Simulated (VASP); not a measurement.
# GaAs (F-43m) in VASP: notebook

Runs on GaAs. Level: LDA. Tasks: single point, relaxation of cell and atoms.

Everything below comes from runs of VASP 6.6.1. Logs are shortened: lines on timing, memory, paths and dates and some standing lists are left out, and cuts for length are marked.

## Step 1: The cell of the first run

The structure is cubic, space group F-43m (No. 216). Conventional cell: a = 5.603 Å, b = 5.603 Å, c = 5.603 Å, α = 90.00°, β = 90.00°, γ = 90.00°. Within 3.2 Å of Ga (site symmetry -43m) lie 4 As at 2.43 Å. As (site symmetry -43m) has 4 Ga at 2.43 Å within 3.2 Å.

## Step 2: Single point, LDA

Contents of INCAR:

```
SYSTEM = GaAs
  PREC = Accurate
  ENCUT = 500
  EDIFF = 1E-6
  ISMEAR = 0
  SIGMA = 0.01
  LREAL = .FALSE.
  LASPH = .TRUE.
  NELM = 120
  ALGO = Normal
  ISIF = 2
  LWAVE = .FALSE.
  LCHARG = .TRUE.
  LELF = .TRUE.
  LVHAR = .TRUE.
  NBANDS = 16
  GGA_COMPAT = .FALSE.
```

Contents of KPOINTS:

```
regular mesh
0
G
  10 10 10
  0 0 0
```

Contents of POSCAR:

```
GaAs
1.0
    0.0000000000      2.8012855583      2.8012855583
    2.8012855583      0.0000000000      2.8012855583
    2.8012855583      2.8012855583      0.0000000000
Ga As
1 1
Direct
    0.0000000000      0.0000000000      0.0000000000
    0.2500000000      0.2500000000      0.2500000000
```

Potentials or basis: VASP PAW LDA potentials, release 64 (Ga_d, As).

Command:

```bash
> cat potpaw_LDA.64/Ga_d/POTCAR potpaw_LDA.64/As/POTCAR > POTCAR
> mpirun -np 1 vasp_std > vasp.out
```

OUTCAR:

```text
SYSTEM = GaAs
   PREC = Accurate
   ENCUT = 500
   EDIFF = 1E-6
   ISMEAR = 0
   LREAL = .FALSE.
   LASPH = .TRUE.
   NELM = 120
   ISIF = 2

 ion  position               nearest neighbor table
   1  0.000  0.000  0.000-   2 2.43   2 2.43   2 2.43   2 2.43
   2  0.250  0.250  0.250-   1 2.43   1 2.43   1 2.43   1 2.43

  LATTYP: Found a face centered cubic cell.
 ALAT       =     5.6025711166

  Lattice vectors:

 A1 = (   0.0000000000,   2.8012855583,   2.8012855583)
 A2 = (   2.8012855583,   0.0000000000,   2.8012855583)
 A3 = (   2.8012855583,   2.8012855583,   0.0000000000)

Analysis of symmetry for initial positions (statically):
=====================================================================
 Subroutine PRICEL returns:
 Original cell was already a primitive cell.

 Routine SETGRP: Setting up the symmetry group for a
 face centered cubic supercell.

 Subroutine GETGRP returns: Found 24 space group operations
 (whereof 24 operations were pure point group operations)
 out of a pool of 48 trial point group operations.

The static configuration has the point symmetry T_d .

Analysis of symmetry for dynamics (positions and initial velocities):
=====================================================================
 Subroutine PRICEL returns:
 Original cell was already a primitive cell.

 Routine SETGRP: Setting up the symmetry group for a
 face centered cubic supercell.

 Subroutine GETGRP returns: Found 24 space group operations
 (whereof 24 operations were pure point group operations)
 out of a pool of 48 trial point group operations.

The dynamic configuration has the point symmetry T_d .

 Subroutine INISYM returns: Found 24 space group operations
 (whereof 24 operations are pure point group operations),
 and found     1 'primitive' translations

----------------------------------------------------------------------------------------

                                     Primitive cell

  volume of cell :      43.9645

  direct lattice vectors                    reciprocal lattice vectors
     0.000000000  2.801285558  2.801285558    -0.178489479  0.178489479  0.178489479
     2.801285558  0.000000000  2.801285558     0.178489479 -0.178489479  0.178489479
     2.801285558  2.801285558  0.000000000     0.178489479  0.178489479 -0.178489479

  length of vectors
     3.961616029  3.961616029  3.961616029     0.309152846  0.309152846  0.309152846

  position of ions in fractional coordinates (direct lattice)
     0.000000000  0.000000000  0.000000000
     0.250000000  0.250000000  0.250000000

  ion indices of the primitive-cell ions
   primitive index   ion index
                 1           1
                 2           2

----------------------------------------------------------------------------------------

 KPOINTS: regular mesh

Automatic generation of k-mesh.
 Grid dimensions read from file:
 generate k-points for:   10   10   10

 Generating k-lattice:

  Cartesian coordinates                     Fractional coordinates (reciprocal lattice)
    -0.017848948  0.017848948  0.017848948     0.100000000  0.000000000  0.000000000
     0.017848948 -0.017848948  0.017848948     0.000000000  0.100000000  0.000000000
     0.017848948  0.017848948 -0.017848948     0.000000000  0.000000000  0.100000000

  Length of vectors
     0.030915285  0.030915285  0.030915285

  Shift w.r.t. Gamma in fractional coordinates (k-lattice)
     0.000000000  0.000000000  0.000000000

 Subroutine IBZKPT returns following result:
 ===========================================

 Found     47 irreducible k-points:

 Following reciprocal coordinates:
            Coordinates               Weight
  0.000000  0.000000  0.000000      1.000000
  0.100000  0.000000  0.000000      8.000000
  0.200000  0.000000  0.000000      8.000000
  0.300000  0.000000  0.000000      8.000000
  0.400000  0.000000  0.000000      8.000000
  0.500000  0.000000  0.000000      4.000000
[... 16 lines left out ...]
  0.300000  0.300000  0.000000      6.000000
  0.400000  0.300000  0.000000     24.000000
 [... further k-points ...]
   k-points           NKPTS =     47   k-points in BZ     NKDIM =     47   number of bands    NBANDS=     16
   number of dos      NEDOS =    301   number of ions     NIONS =      2
   total plane-waves  NPLWV =  27000
   dimension x,y,z NGX =    30 NGY =   30 NGZ =   30
   dimension x,y,z NGXF=    60 NGYF=   60 NGZF=   60
   ions per type =               1   1
   NGX,Y,Z   is equivalent  to a cutoff of  12.59, 12.59, 12.59 a.u.
   NGXF,Y,Z  is equivalent  to a cutoff of  25.18, 25.18, 25.18 a.u.
 SYSTEM =  GaAs
   PREC   = accura    normal or accurate (medium, high low for compatibility)
   ISTART =      0    job   : 0-new  1-cont  2-samecut
   ICHARG =      2    charge: 1-file 2-atom 10-const
   ISPIN  =      1    spin polarized calculation?
   LNONCOLLINEAR =      F non collinear calculations
   LSORBIT =      F    spin-orbit coupling
   LASPH  =      T    aspherical Exc in radial PAW
   ENCUT  =  500.0 eV  36.75 Ry    6.06 a.u.   7.22  7.22  7.22*2*pi/ulx,y,z
   NELM   =    120;   NELMIN=  2; NELMDL= -5     # of ELM steps
   EDIFF  = 0.1E-05   stopping-criterion for ELM
   LREAL  =      F    real-space projection
   EDIFFG = 0.1E-04   stopping-criterion for IOM
   NSW    =      0    number of steps for IOM
   IBRION =     -1    ionic relax: 0-MD 1-quasi-New 2-CG
   NFREE  =      0    steps in history (QN), initial steepest desc. (CG)
   ISIF   =      2    stress and relaxation
   ISYM   =      2    0-nonsym 1-usesym 2-fastsym
   POTIM  = 0.5000    time-step for ionic-motion
   TEBEG  =    0.0;   TEEND  =   0.0 temperature during run
   PSTRESS=    0.0 pullay stress
   NELECT =      18.0000    total number of electrons
   NUPDOWN=      -1.0000    fix difference up-down
   EMIN   =  10.00;   EMAX   =-10.00  energy-range for DOS
   EFERMI =   0.00;   METHOD = LEGACY
   ISMEAR =     0;   SIGMA  =   0.01  broadening in eV -4-tet -1-fermi 0-gaus
   EFERMI_NEDOS =   21; number of points for ismear=-14 and -15
   IALGO  =     38    algorithm
   IMIX   =      4    mixing-type and parameters
     AMIX     =   0.40;   BMIX     =  1.00
     AMIX_MAG =   1.60;   BMIX_MAG =  1.00
  volume/ion in A,a.u.               =      21.98       148.34
  Fermi-wavevector in a.u.,A,eV,Ry     =   1.215621  2.297191 20.105806  1.477735
  Thomas-Fermi vector in A             =   2.351002
   LORBIT       =      0    0 simple, 1 ext, 2 COOP (PROOUT), +10 PAW based schemes
   GGA     = CA    functional components
   LHFCALC =     F    Hartree Fock is set to
   AEXX    =    0.0000 exact exchange contribution
   IVDW    =     0    specifies the selected vdW correction
   LEPSILON=     F    determine dielectric tensor
   LRPA    =     F    only Hartree local field effects (RPA)
 non-spin polarized calculation
 Gauss-broadening in eV      SIGMA  =   0.01
  energy-cutoff  :      500.00
  volume of cell :       43.96
 maximum number of plane-waves:      1139
 NGX is ok and might be reduce to    30

 number of electron      18.0000013 magnetization

 Free energy of the ion-electron system (eV)
  ---------------------------------------------------
  ext. energy  EPLUGINS =         0.00000000
  ---------------------------------------------------
  free energy    TOTEN  =        -9.64092864 eV

  energy without entropy =       -9.64092864  energy(sigma->0) =       -9.64092864

 E-fermi :   4.1641     XC(G=0): -10.0332

 val. band max:        4.0643656192   @ k =   0.0000   0.0000   0.0000
 cond. band min:       4.6027833995   @ k =   0.0000   0.0000   0.0000
 fundamental gap:      0.5384177802
 Fermi energy:         4.1640987118

 k-point     1 :       0.0000    0.0000    0.0000
  band No.  band energies     occupation
      1     -10.9154      2.00000
      2     -10.9154      2.00000
      3     -10.9154      2.00000
      4     -10.8305      2.00000
      5     -10.8305      2.00000
      6      -8.8987      2.00000
[... 8 lines left out ...]
     15      14.3042      0.00000
     16      14.3042      0.00000

 k-point     2 :       0.1000    0.0000    0.0000
  band No.  band energies     occupation
      1     -10.9251      2.00000
      2     -10.9129      2.00000
      3     -10.9129      2.00000
      4     -10.8306      2.00000
      5     -10.8306      2.00000
      6      -8.7766      2.00000
[... 8 lines left out ...]
     15      13.5620      0.00000
     16      13.5620      0.00000

 k-point     3 :       0.2000    0.0000    0.0000
  band No.  band energies     occupation
      1     -10.9486      2.00000
      2     -10.9067      2.00000
      3     -10.9067      2.00000
      4     -10.8306      2.00000
      5     -10.8306      2.00000
      6      -8.4258      2.00000
[... 8 lines left out ...]
     15      13.0448      0.00000
     16      13.0448      0.00000

 k-point     4 :       0.3000    0.0000    0.0000
  band No.  band energies     occupation
      1     -10.9748      2.00000
      2     -10.9001      2.00000
      3     -10.9001      2.00000
      4     -10.8294      2.00000
      5     -10.8294      2.00000
      6      -7.8985      2.00000
[... 8 lines left out ...]
     15      13.4321      0.00000
     16      13.4321      0.00000
[... 324 lines left out ...]
 k-point    22 :      -0.2000    0.2000    0.0000
  band No.  band energies     occupation
      1     -10.9818      2.00000
      2     -10.8964      2.00000
      3     -10.8946      2.00000
      4     -10.8339      2.00000
      5     -10.8284      2.00000
      6      -7.7175      2.00000
[... 8 lines left out ...]
     15      14.6529      0.00000
     16      15.4514      0.00000

 k-point    23 :       0.3000    0.3000    0.0000
  band No.  band energies     occupation
      1     -11.0007      2.00000
      2     -10.8812      2.00000
      3     -10.8812      2.00000
      4     -10.8480      2.00000
      5     -10.8214      2.00000
      6      -7.5512      2.00000
[... 8 lines left out ...]
     15      15.7611      0.00000
     16      16.5222      0.00000

 k-point    24 :       0.4000    0.3000    0.0000
  band No.  band energies     occupation
      1     -11.0137      2.00000
      2     -10.8764      2.00000
      3     -10.8747      2.00000
      4     -10.8501      2.00000
      5     -10.8202      2.00000
      6      -7.0902      2.00000
[... 8 lines left out ...]
     15      16.4726      0.00000
     16      16.9402      0.00000

 [... further k-points ...]

------------------------ aborting loop because EDIFF is reached ----------------------------------------

  FORCE on cell =-STRESS in cart. coord.  units (eV):
  Direction    XX          YY          ZZ          XY          YZ          ZX
  --------------------------------------------------------------------------------------
  -------------------------------------------------------------------------------------
  Total        0.0913082      0.0913082      0.0913082      0.0000000      0.0000000      0.0000000
  in kB        3.3275012      3.3275012      3.3275012      0.0000000      0.0000000      0.0000000
  external PRESSURE =       3.3275012 kB  Pullay stress =       0.0000000 kB

 VOLUME and BASIS-vectors are now :
 -----------------------------------------------------------------------------
  energy-cutoff  :      500.00
  volume of cell :       43.96
      direct lattice vectors                 reciprocal lattice vectors
     0.000000000  2.801285558  2.801285558    -0.178489479  0.178489479  0.178489479
     2.801285558  0.000000000  2.801285558     0.178489479 -0.178489479  0.178489479
     2.801285558  2.801285558  0.000000000     0.178489479  0.178489479 -0.178489479

 POSITION                                       TOTAL-FORCE (eV/Angst)
 -----------------------------------------------------------------------------------
      0.00000      0.00000      0.00000         0.000000      0.000000      0.000000
      1.40064      1.40064      1.40064        -0.000000     -0.000000     -0.000000
 -----------------------------------------------------------------------------------
    total drift:                               -0.000000     -0.000000     -0.000000

  FREE ENERGIE OF THE ION-ELECTRON SYSTEM (eV)
  ---------------------------------------------------
  free  energy   TOTEN  =        -9.6409286403 eV

  energy  without entropy=       -9.6409286403  energy(sigma->0) =       -9.64092864
```

Run time: 27 s. Hardware: 1 thread of Intel Xeon 8481C, shared host; peak memory 0.16 GiB.

What came out:

```
Free energy            : -9.6409 eV
Pressure               : 0.3 GPa
Band gap on the k mesh : 0.54 eV
```

Levels at points of the mesh, in eV from the valence-band top:
```tsv
k point	band 6	band 7	band 8	band 9	band 10	band 11	band 12	band 13
(0.00, 0.00, 0.00)	-12.96	0.00	0.00	0.00	0.54	3.68	3.68	3.68
(0.50, 0.00, 0.00)	-11.11	-6.84	-1.19	-1.19	0.94	4.59	4.59	7.59
(0.50, 0.50, 0.00)	-10.34	-7.00	-2.79	-2.79	1.29	1.54	10.26	10.26
```

Caveat: semilocal functionals underestimate gaps, and a narrow one can read as zero. A k mesh can miss the band edges.

## Step 3: Relaxation of cell and atoms, LDA

This run uses another cell than the first one, of 22.58 Å³/atom.

Contents of INCAR:

```
  PREC = Accurate
  ENCUT = 500
  EDIFF = 1E-7
  ISMEAR = 0
  SIGMA = 0.01
  LREAL = False
  LASPH = True
  NELM = 120
  ALGO = Normal
  ISIF = 3
  LWAVE = False
  LCHARG = False
  IBRION = 2
  NSW = 100
  EDIFFG = -0.002
  GGA_COMPAT = False
  NELMIN = 4
```

Contents of KPOINTS:

```
Automatic mesh
0
Gamma
  10 10 10
```

Contents of POSCAR:

```
GaAs
1.0
    0.0000000000      2.8265000000      2.8265000000
    2.8265000000      0.0000000000      2.8265000000
    2.8265000000      2.8265000000      0.0000000000
Ga As
1 1
Direct
    0.0000000000      0.0000000000      0.0000000000
    0.2500000000      0.2500000000      0.2500000000
```

Potentials or basis: VASP PAW LDA potentials, release 64 (Ga_d, As).

Command:

```bash
> cat potpaw_LDA.64/Ga_d/POTCAR potpaw_LDA.64/As/POTCAR > POTCAR
> mpirun -np 1 vasp_std > vasp.out
```

It took 44 s on 1 thread of Intel Xeon 8481C, shared host; peak memory 0.17 GiB.

The run converged. Its results:

```yaml
Free_energy: -9.6412 eV
Relaxed_volume: 22.08 Å³/atom
Relaxed_cell: a = 3.968 Å, b = 3.968 Å, c = 3.968 Å, α = 60.00°, β = 60.00°, γ = 60.00°
Space_group_after_relaxing_to_0.1_Å: F-43m (No. 216)
Energy_gained_by_relaxing: 2.5 meV/atom
Ionic_steps: 3
Pressure_after_relaxing: 0.0 GPa
Band_gap_on_the_k_mesh: 0.50 eV
```

Step by step:
| step | energy change (eV) | largest force (eV/Å) | pressure (GPa) | volume (Å³) |
| --- | --- | --- | --- | --- |
| 1 | 0.0000 | 0.0000 | -1.58 | 45.16 |
| 2 | -0.0040 | 0.0000 | 0.76 | 43.72 |
| 3 | -0.0051 | 0.0000 | 0.01 | 44.16 |

Final structure:
```cif
data_structure
_symmetry_space_group_name_H-M 'P 1'
_symmetry_Int_Tables_number 1
_cell_length_a 3.9675
_cell_length_b 3.9675
_cell_length_c 3.9675
_cell_angle_alpha 60.000
_cell_angle_beta 60.000
_cell_angle_gamma 60.000
_cell_volume 44.16
loop_
_atom_site_label
_atom_site_type_symbol
_atom_site_fract_x
_atom_site_fract_y
_atom_site_fract_z
_atom_site_occupancy
Ga1 Ga 0.00000 0.00000 0.00000 1
As1 As 0.25000 0.25000 0.25000 1
```

Levels at points of the mesh, in eV from the valence-band top:
| k point | band 6 | band 7 | band 8 | band 9 | band 10 | band 11 | band 12 | band 13 |
| --- | --- | --- | --- | --- | --- | --- | --- | --- |
| (0.00, 0.00, 0.00) | -12.93 | 0.00 | 0.00 | 0.00 | 0.50 | 3.68 | 3.68 | 3.68 |
| (0.50, 0.00, 0.00) | -11.09 | -6.82 | -1.18 | -1.18 | 0.93 | 4.59 | 4.59 | 7.59 |
| (0.50, 0.50, 0.00) | -10.32 | -6.98 | -2.77 | -2.77 | 1.30 | 1.54 | 10.22 | 10.22 |

Caveat: semilocal functionals underestimate gaps, and a narrow one can read as zero. A k mesh can miss the band edges.
